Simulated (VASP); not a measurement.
# Bi (P6_3/mmc) in VASP: further runs

The runs below take Bi through single point, with BLYP.

All numbers are computed with VASP 6.6.1; they aren't measurements. Logs are shortened: lines on timing, memory, paths and dates and some standing lists are left out, and cuts for length are marked.

### 1 The cell of the first run

It takes space group P6_3/mmc (No. 194, hexagonal). Conventional cell: a = 3.627 Å, b = 3.627 Å, c = 6.020 Å, α = 90.00°, β = 90.00°, γ = 120.00°. Bi (site symmetry -6m2) has 12 Bi at 3.63 to 3.67 Å within 4.8 Å.

This isn't the form of Bi at room conditions, which is rhombohedral.

### 2 Single point, BLYP

Contents of INCAR:

```
PREC = Accurate
ENCUT = 520
EDIFF = 1E-7
ISMEAR = -1
SIGMA = 0.1
LREAL = False
LASPH = True
NELM = 60
ALGO = Normal
ISIF = 2
LWAVE = False
LCHARG = False
GGA = B5
ALDAX = 1.0
AGGAX = 1.0
AGGAC = 1.0
ALDAC = 0.0
NBANDS = 22
```

Contents of KPOINTS:

```
Automatic mesh
0
Gamma
  10 10 6
```

Contents of POSCAR:

```
Bi
1.0
    3.6269596071      0.0000000000      0.0000000000
   -1.8134798036      3.1410391582      0.0000000000
    0.0000000000      0.0000000000      6.0196806440
Bi
2
Direct
    0.3333333333      0.6666666667      0.2500000000
    0.6666666667      0.3333333333      0.7500000000
```

Potentials or basis: VASP PAW PBE potentials, release 64 (Bi_d).

Launch:

```
> cat potpaw_PBE.64/Bi_d/POTCAR > POTCAR
> mpirun -np 1 vasp_std > vasp.out
```

OUTCAR:

```text
PREC = Accurate
   ENCUT = 520
   EDIFF = 1E-7
   ISMEAR = -1
   LREAL = False
   LASPH = True
   NELM = 60
   ISIF = 2
   GGA = B5

 ion  position               nearest neighbor table
   1  0.333  0.667  0.250-   2 3.67   2 3.67   2 3.67   2 3.67   2 3.67   2 3.67
   2  0.667  0.333  0.750-   1 3.67   1 3.67   1 3.67   1 3.67   1 3.67   1 3.67

  LATTYP: Found a hexagonal cell.
 ALAT       =     3.6269596071
 C/A-ratio  =     1.6597043519

  Lattice vectors:

 A1 = (   3.6269596071,   0.0000000000,   0.0000000000)
 A2 = (  -1.8134798036,   3.1410391582,   0.0000000000)
 A3 = (   0.0000000000,   0.0000000000,   6.0196806440)

Analysis of symmetry for initial positions (statically):
=====================================================================
 Subroutine PRICEL returns:
 Original cell was already a primitive cell.

 Routine SETGRP: Setting up the symmetry group for a
 hexagonal supercell.

 Subroutine GETGRP returns: Found 24 space group operations
 (whereof 12 operations were pure point group operations)
 out of a pool of 24 trial point group operations.

The static configuration has the point symmetry D_3d.
 The point group associated with its full space group is D_6h.

Analysis of symmetry for dynamics (positions and initial velocities):
=====================================================================
 Subroutine PRICEL returns:
 Original cell was already a primitive cell.

 Routine SETGRP: Setting up the symmetry group for a
 hexagonal supercell.

 Subroutine GETGRP returns: Found 24 space group operations
 (whereof 12 operations were pure point group operations)
 out of a pool of 24 trial point group operations.

The dynamic configuration has the point symmetry D_3d.
 The point group associated with its full space group is D_6h.

 Subroutine INISYM returns: Found 24 space group operations
 (whereof 12 operations are pure point group operations),
 and found     1 'primitive' translations

----------------------------------------------------------------------------------------

                                     Primitive cell

  volume of cell :      68.5787

  direct lattice vectors                    reciprocal lattice vectors
     3.626959607  0.000000000  0.000000000     0.275713024  0.159182988  0.000000000
    -1.813479804  3.141039158  0.000000000     0.000000000  0.318365977  0.000000000
[... 79 lines left out ...]
   ISPIN  =      1    spin polarized calculation?
   LNONCOLLINEAR =      F non collinear calculations
   LSORBIT =      F    spin-orbit coupling
   LASPH  =      T    aspherical Exc in radial PAW
   ENCUT  =  520.0 eV  38.22 Ry    6.18 a.u.   6.74  6.74 11.19*2*pi/ulx,y,z
   NELM   =     60;   NELMIN=  2; NELMDL= -5     # of ELM steps
   EDIFF  = 0.1E-06   stopping-criterion for ELM
   LREAL  =      F    real-space projection
   EDIFFG = 0.1E-05   stopping-criterion for IOM
   NSW    =      0    number of steps for IOM
   IBRION =     -1    ionic relax: 0-MD 1-quasi-New 2-CG
   NFREE  =      0    steps in history (QN), initial steepest desc. (CG)
   ISIF   =      2    stress and relaxation
   ISYM   =      2    0-nonsym 1-usesym 2-fastsym
   POTIM  = 0.5000    time-step for ionic-motion
   TEBEG  =    0.0;   TEEND  =   0.0 temperature during run
   PSTRESS=    0.0 pullay stress
   NELECT =      30.0000    total number of electrons
   NUPDOWN=      -1.0000    fix difference up-down
   EMIN   =  10.00;   EMAX   =-10.00  energy-range for DOS
   EFERMI =   0.00;   METHOD = LEGACY
   ISMEAR =    -1;   SIGMA  =   0.10  broadening in eV -4-tet -1-fermi 0-gaus
   EFERMI_NEDOS =   21; number of points for ismear=-14 and -15
   IALGO  =     38    algorithm
   IMIX   =      4    mixing-type and parameters
     AMIX     =   0.40;   BMIX     =  1.00
     AMIX_MAG =   1.60;   BMIX_MAG =  1.00
  volume/ion in A,a.u.               =      34.29       231.40
  Fermi-wavevector in a.u.,A,eV,Ry     =   1.242755  2.348466 21.013371  1.544439
  Thomas-Fermi vector in A             =   2.377095
   LORBIT       =      0    0 simple, 1 ext, 2 COOP (PROOUT), +10 PAW based schemes
   GGA     = B5    functional components
   LHFCALC =     F    Hartree Fock is set to
   AEXX    =    0.0000 exact exchange contribution
   IVDW    =     0    specifies the selected vdW correction
   LEPSILON=     F    determine dielectric tensor
   LRPA    =     F    only Hartree local field effects (RPA)
 non-spin polarized calculation
  energy-cutoff  :      520.00
  volume of cell :       68.58
 maximum number of plane-waves:      1870
 NGX is ok and might be reduce to    28

 number of electron      30.0000002 magnetization

 Free energy of the ion-electron system (eV)
  ---------------------------------------------------
  ext. energy  EPLUGINS =         0.00000000
  ---------------------------------------------------
  free energy    TOTEN  =        -5.94655555 eV

  energy without entropy =       -5.90754864  energy(sigma->0) =       -5.92705210

 E-fermi :   7.3328     XC(G=0):  -9.2256

 val. band max:        7.3128611757   @ k =   0.5000   0.0000   0.3333
 cond. band min:       7.4405736981   @ k =   0.3000   0.3000   0.0000
 fundamental gap:      0.1277125224
 Fermi energy:         7.3327872009

 k-point     1 :       0.0000    0.0000    0.0000
  band No.  band energies     occupation
      1     -15.6549      2.00000
      2     -15.6422      2.00000
      3     -15.6385      2.00000
      4     -15.6385      2.00000
      5     -15.6331      2.00000
      6     -15.6331      2.00000
[... 589 lines left out ...]
     21      15.9940      0.00000
     22      16.5952      0.00000

 [... further k-points ...]

------------------------ aborting loop because EDIFF is reached ----------------------------------------

  FORCE on cell =-STRESS in cart. coord.  units (eV):
  Direction    XX          YY          ZZ          XY          YZ          ZX
  --------------------------------------------------------------------------------------
  -------------------------------------------------------------------------------------
  Total        0.0283859      0.0283859      0.0260339     -0.0000000      0.0000000      0.0000000
  in kB        0.6631685      0.6631685      0.6082203     -0.0000000      0.0000000      0.0000000
  external PRESSURE =       0.6448524 kB  Pullay stress =       0.0000000 kB

 VOLUME and BASIS-vectors are now :
 -----------------------------------------------------------------------------
  energy-cutoff  :      520.00
  volume of cell :       68.58
      direct lattice vectors                 reciprocal lattice vectors
     3.626959607  0.000000000  0.000000000     0.275713024  0.159182988  0.000000000
    -1.813479804  3.141039158  0.000000000     0.000000000  0.318365977  0.000000000
     0.000000000  0.000000000  6.019680644     0.000000000  0.000000000  0.166121769

 POSITION                                       TOTAL-FORCE (eV/Angst)
 -----------------------------------------------------------------------------------
     -0.00000      2.09403      1.50492         0.000000     -0.000000      0.000000
      1.81348      1.04701      4.51476        -0.000000      0.000000      0.000000
 -----------------------------------------------------------------------------------
    total drift:                                0.000000     -0.000000      0.000000

  FREE ENERGIE OF THE ION-ELECTRON SYSTEM (eV)
  ---------------------------------------------------
  free  energy   TOTEN  =        -5.9465555473 eV

  energy  without entropy=       -5.9075486438  energy(sigma->0) =       -5.92705210
```

stdout:

```text
POSCAR found type information on POSCAR Bi
 POSCAR found :  1 types and       2 ions
 scaLAPACK will be used
 -----------------------------------------------------------------------------
|                                                                             |
|                                                                             |
|     You enforced a specific xc type in the INCAR file but a different       |
|     I HOPE YOU KNOW WHAT YOU ARE DOING!                                     |
|                                                                             |
 -----------------------------------------------------------------------------

 LDA part: xc-table for (Slater(with rela. corr.)+VWN5), standard interpolation
 POSCAR, INCAR and KPOINTS ok, starting setup
 FFT: planning ... GRIDC
 FFT: planning ... GRID_SOFT
 FFT: planning ... GRID
 WAVECAR not read
 entering main loop
```

Wall time 34 s (1 thread of Intel Xeon 6975P-C (Granite Rapids), shared host); peak memory 0.22 GiB.

Results:

```
Free energy            : -5.9466 eV
Pressure               : 0.1 GPa
Band gap on the k mesh : zero (bands 15 and 16 overlap by 5.68 eV)
```

Caveat: the PAW data sets were made with another functional, which shifts forces and pressure a little; spin-orbit coupling is left out, which moves the levels of the heavy elements.

### 3 Single point, BLYP (30.17 Å³/atom)

This run uses another cell than the first one, of 30.17 Å³/atom.

Contents of INCAR:

```
AGGAC = 1.0
AGGAX = 1.0
ALDAC = 0.0
ALDAX = 1.0
ALGO = Normal
EDIFF = 1E-6
ENCUT = 520
GGA = B5
ISIF = 2
ISMEAR = -1
LASPH = True
LCHARG = True
LELF = True
LREAL = False
LVHAR = True
LWAVE = False
NBANDS = 22
NELM = 80
PREC = Accurate
SIGMA = 0.1
```

Contents of KPOINTS:

```
k-points
0
Gamma
  11 11 6
```

Contents of POSCAR:

```
Bi
1.0
    3.4756572564      0.0000000000      0.0000000000
   -1.7378286282      3.0100074789      0.0000000000
    0.0000000000      0.0000000000      5.7685634741
Bi
2
Direct
    0.3333333333      0.6666666667      0.2500000000
    0.6666666667      0.3333333333      0.7500000000
```

Potentials or basis: VASP PAW PBE potentials, release 64 (Bi_d).

Launch:

```
> cat potpaw_PBE.64/Bi_d/POTCAR > POTCAR
> mpirun -np 1 vasp_std > vasp.out
```

Wall time 35 s (1 thread of Intel Xeon 6975P-C (Granite Rapids), shared host); peak memory 0.22 GiB.

The run converged. Its results:

- Free energy: -5.7710 eV
- Pressure: 7.3 GPa
- Band gap on the k mesh: zero (bands 15 and 16 overlap by 6.74 eV)

Stress tensor (GPa, compression positive):
```
7.33 0.00 0.00
0.00 7.33 0.00
0.00 0.00 7.24
```

Levels at points of the mesh, in eV from the Fermi level:
```tsv
k point	band 12	band 13	band 14	band 15	band 16	band 17	band 18	band 19
(0.00, 0.00, 0.00)	-11.04	-5.44	3.49	3.49	4.81	5.04	5.04	7.59
(0.00, 0.00, 0.50)	-12.84	-1.25	-1.25	4.22	4.22	4.22	4.22	8.44
```

Caveat: the cell stands under pressure; the PAW data sets were made with another functional, which shifts forces and pressure a little; spin-orbit coupling is left out, which moves the levels of the heavy elements.

### 4 Single point, BLYP (31.55 Å³/atom)

This run uses another cell than the first one, of 31.55 Å³/atom.

Contents of INCAR:

```
PREC = Accurate
ENCUT = 520
EDIFF = 1E-6
ISMEAR = -1
SIGMA = 0.1
LREAL = False
LASPH = True
NELM = 100
ALGO = Normal
ISIF = 2
LWAVE = False
LCHARG = True
GGA = B5
ALDAX = 1.0
AGGAX = 1.0
AGGAC = 1.0
ALDAC = 0.0
LELF = True
LVHAR = True
NBANDS = 22
```

Contents of KPOINTS:

```
Automatic mesh
0
Gamma
  11 11 6
```

Contents of POSCAR:

```
Bi
1.0
    3.5275403870      0.0000000000      0.0000000000
   -1.7637701935      3.0549395880      0.0000000000
    0.0000000000      0.0000000000      5.8546741317
Bi
2
Direct
    0.3333333333      0.6666666667      0.2500000000
    0.6666666667      0.3333333333      0.7500000000
```

Launch:

```
> cat potpaw_PBE.64/Bi_d/POTCAR > POTCAR
> mpirun -np 1 vasp_std > vasp.out
```

Wall time 32 s (1 thread of Intel Xeon 6975P-C (Granite Rapids), shared host); peak memory 0.22 GiB.

It converged, with:

| Property | Result |
| --- | --- |
| Free energy | -5.8711 eV |
| Pressure | 4.3 GPa |
| Band gap on the k mesh | zero (bands 15 and 16 overlap by 6.35 eV) |

Stress tensor (GPa, compression positive):
```
4.29 0.00 0.00
0.00 4.29 0.00
0.00 0.00 4.43
```

Levels at points of the mesh, in eV from the Fermi level:
```csv
k point,band 13,band 14,band 15,band 16,band 17,band 18
"(0.00, 0.00, 0.00)",-5.16,3.30,3.30,4.52,4.74,4.74
"(0.00, 0.00, 0.50)",-1.23,-1.23,3.98,3.98,3.98,3.98
```

Caveat: the cell stands under pressure; the PAW data sets were made with another functional, which shifts forces and pressure a little; spin-orbit coupling is left out, which moves the levels of the heavy elements.

### 5 Single point, BLYP (32.92 Å³/atom)

This run uses another cell than the first one, of 32.92 Å³/atom.

Contents of INCAR:

```
SYSTEM = Bi
  AGGAC = 1.0
  AGGAX = 1.0
  ALDAC = 0.0
  ALDAX = 1.0
  ALGO = Normal
  EDIFF = 1E-7
  ENCUT = 520
  GGA = B5
  ISIF = 2
  ISMEAR = -1
  LASPH = .True.
  LCHARG = .False.
  LREAL = .False.
  LWAVE = .False.
  NBANDS = 22
  NELM = 80
  PREC = Accurate
  SIGMA = 0.1
```

Contents of KPOINTS:

```
k-points
0
Gamma
  11 11 6
  0 0 0
```

Contents of POSCAR:

```
Bi
1.0
    3.5779406304      0.0000000000      0.0000000000
   -1.7889703152      3.0985874792      0.0000000000
    0.0000000000      0.0000000000      5.9383236351
Bi
2
Direct
    0.3333333333      0.6666666667      0.2500000000
    0.6666666667      0.3333333333      0.7500000000
```

Potentials or basis: VASP PAW PBE potentials, release 64 (Bi_d).

Launch:

```
> cat potpaw_PBE.64/Bi_d/POTCAR > POTCAR
> mpirun -np 1 vasp_std > vasp.out
```

OUTCAR:

```text
SYSTEM = Bi
   EDIFF = 1E-7
   ENCUT = 520
   GGA = B5
   ISIF = 2
   ISMEAR = -1
   LASPH = .True.
   LREAL = .False.
   NELM = 80
   PREC = Accurate

 ion  position               nearest neighbor table
   1  0.333  0.667  0.250-   2 3.62   2 3.62   2 3.62   2 3.62   2 3.62   2 3.62
   2  0.667  0.333  0.750-   1 3.62   1 3.62   1 3.62   1 3.62   1 3.62   1 3.62

  LATTYP: Found a hexagonal cell.
 ALAT       =     3.5779406304
 C/A-ratio  =     1.6597043519

  Lattice vectors:

[... 789 lines left out ...]
------------------------ aborting loop because EDIFF is reached ----------------------------------------

  FORCE on cell =-STRESS in cart. coord.  units (eV):
  Direction    XX          YY          ZZ          XY          YZ          ZX
  --------------------------------------------------------------------------------------
  -------------------------------------------------------------------------------------
  Total        0.7607291      0.7607291      0.8909284     -0.0000000      0.0000000      0.0000000
  in kB       18.5131306     18.5131306     21.6816644     -0.0000000      0.0000000      0.0000000
  external PRESSURE =      19.5693085 kB  Pullay stress =       0.0000000 kB

 VOLUME and BASIS-vectors are now :
 -----------------------------------------------------------------------------
  energy-cutoff  :      520.00
  volume of cell :       65.84
      direct lattice vectors                 reciprocal lattice vectors
     3.577940630  0.000000000  0.000000000     0.279490384  0.161363848  0.000000000
    -1.788970315  3.098587479  0.000000000     0.000000000  0.322727697  0.000000000
     0.000000000  0.000000000  5.938323635     0.000000000  0.000000000  0.168397693

 POSITION                                       TOTAL-FORCE (eV/Angst)
 -----------------------------------------------------------------------------------
     -0.00000      2.06572      1.48458         0.000000     -0.000000      0.000000
      1.78897      1.03286      4.45374        -0.000000      0.000000      0.000000
 -----------------------------------------------------------------------------------
    total drift:                               -0.000000      0.000000      0.000000

  FREE ENERGIE OF THE ION-ELECTRON SYSTEM (eV)
  ---------------------------------------------------
  free  energy   TOTEN  =        -5.9255942916 eV

  energy  without entropy=       -5.8834282013  energy(sigma->0) =       -5.90451125
```

Wall time 37 s (1 thread of Intel Xeon 6975P-C (Granite Rapids), shared host); peak memory 0.22 GiB.

Results:

```
Free energy            : -5.9256 eV
Pressure               : 2.0 GPa
Band gap on the k mesh : zero (bands 15 and 16 overlap by 6.00 eV)
```

Levels at points of the mesh, in eV from the Fermi level:
| k point | band 13 | band 14 | band 15 | band 16 | band 17 | band 18 |
| --- | --- | --- | --- | --- | --- | --- |
| (0.00, 0.00, 0.00) | -4.90 | 3.12 | 3.12 | 4.26 | 4.47 | 4.47 |
| (0.00, 0.00, 0.50) | -1.21 | -1.21 | 3.76 | 3.76 | 3.76 | 3.76 |

Caveat: the PAW data sets were made with another functional, which shifts forces and pressure a little; spin-orbit coupling is left out, which moves the levels of the heavy elements.

### 6 Single point, BLYP (34.29 Å³/atom)

Contents of INCAR:

```
SYSTEM = Bi
PREC = Accurate ; ENCUT = 520
EDIFF = 1E-6 ; ISMEAR = -1
SIGMA = 0.1 ; LREAL = .False.
LASPH = .True. ; NELM = 100
ALGO = Normal ; ISIF = 2
LWAVE = .False. ; LCHARG = .False.
GGA = B5 ; ALDAX = 1.0
AGGAX = 1.0 ; AGGAC = 1.0
ALDAC = 0.0 ; NBANDS = 22
```

Contents of KPOINTS:

```
Automatic mesh
0
Gamma
  11 11 6
  0 0 0
```

Contents of POSCAR:

```
Bi
1.0
    3.6269596071      0.0000000000      0.0000000000
   -1.8134798036      3.1410391582      0.0000000000
    0.0000000000      0.0000000000      6.0196806440
Bi
2
Direct
    0.3333333333      0.6666666667      0.2500000000
    0.6666666667      0.3333333333      0.7500000000
```

Potentials or basis: VASP PAW PBE potentials, release 64 (Bi_d).

Launch:

```
> cat potpaw_PBE.64/Bi_d/POTCAR > POTCAR
> mpirun -np 1 vasp_std > vasp.out
```

Run time: 33 s. Hardware: 1 thread of Intel Xeon 6975P-C (Granite Rapids), shared host; peak memory 0.22 GiB.

The run converged. Its results:

```yaml
Free_energy: -5.9440 eV
Pressure: 0.1 GPa
Band_gap_on_the_k_mesh: zero (bands 15 and 16 overlap by 5.67 eV)
```

Stress tensor (GPa, compression positive):
```
-0.07  0.00  0.00
 0.00 -0.07  0.00
 0.00  0.00  0.39
```

Levels at points of the mesh, in eV from the Fermi level:
```csv
k point,band 12,band 13,band 14,band 15,band 16,band 17,band 18,band 19
"(0.00, 0.00, 0.00)",-10.79,-4.66,2.96,2.96,4.02,4.22,4.22,7.00
"(0.00, 0.00, 0.50)",-12.15,-1.19,-1.19,3.56,3.56,3.56,3.56,7.87
```

Caveat: the PAW data sets were made with another functional, which shifts forces and pressure a little; spin-orbit coupling is left out, which moves the levels of the heavy elements.

### 7 Summary

```tsv
cell	k mesh	gap on the mesh (eV)	pressure (GPa)
a = 3.627, b = 3.627, c = 6.020 Å, angles 90.0, 90.0, 120.0°, 2 atoms	10 × 10 × 6	none	0.1
a = 3.476, b = 3.476, c = 5.769 Å, angles 90.0, 90.0, 120.0°, 2 atoms	11 × 11 × 6	none	7.3
a = 3.528, b = 3.528, c = 5.855 Å, angles 90.0, 90.0, 120.0°, 2 atoms	11 × 11 × 6	none	4.3
a = 3.578, b = 3.578, c = 5.938 Å, angles 90.0, 90.0, 120.0°, 2 atoms	11 × 11 × 6	none	2.0
a = 3.627, b = 3.627, c = 6.020 Å, angles 90.0, 90.0, 120.0°, 2 atoms	11 × 11 × 6	none	0.1
```

Alike in all rows: task single point; level BLYP; potentials or basis VASP PAW PBE potentials, release 64 (Bi_d); no spin polarisation; cutoff (eV) 520; smearing fermi-dirac 0.1 eV.

Caveats: the PAW data sets were made with another functional, which shifts forces and pressure a little; spin-orbit coupling is left out, which moves the levels of the heavy elements; the cell stands under pressure (at least some runs).

Absolute energies hang on the potentials; compare differences alone.

The gap in the log of VASP goes by the Fermi energy; the results here count the filled bands.